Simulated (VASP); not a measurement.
A run of VASP 6.6.1:

The input INCAR:

```
SYSTEM = SnPbO2
  PREC = Accurate
  ENCUT = 520
  EDIFF = 1E-6
  ISMEAR = 0
  SIGMA = 0.1
  LREAL = .FALSE.
  LASPH = .TRUE.
  NELM = 60
  ALGO = Normal
  ISIF = 2
  LWAVE = .FALSE.
  LCHARG = .FALSE.
  GGA = PE
  NBANDS = 50
```

Contents of KPOINTS:

```
Automatic mesh
0
G
  4 4 2
  0 0 0
```

File POSCAR:

```
SnPbO2
1.0
    0.0005521442     -5.2155588449      0.0151387305
   -5.6682236615     -0.0007612409      0.0156412078
    0.7881807079      0.0270375927     -5.9928003244
Sn Pb O
2 2 4
Direct
    0.6893862710      1.0017621132      0.7870503710
    0.1929260361     -0.0017191936      0.2129104690
    0.7025078890      0.5536871627      0.2250324641
    0.1988709557      0.4463036452      0.7750127022
    0.7921950274      0.3617997402      0.8738670151
    0.8156649044      0.9063745106      0.0979903428
    0.3141130972      0.0935679558      0.9020601554
    0.2943358191      0.6382240659      0.1260764803
```

Potentials or basis: VASP PAW PBE potentials, release 64 (Sn_d, Pb_d, O).

Launch:

```sh
$ cat potpaw_PBE.64/Sn_d/POTCAR potpaw_PBE.64/Pb_d/POTCAR potpaw_PBE.64/O/POTCAR > POTCAR
$ mpirun -np 1 vasp_std > vasp.out
```

Hardware: 1 thread of AMD EPYC 9R45 96-Core Processor (Zen 5) (shared host).

How long does it take, and how much memory?

Run time: 88 s on 1 thread of AMD EPYC 9R45 96-Core Processor (Zen 5), on a shared host, peak memory 0.32 GiB. Counts: scf iterations 16, k points 20.
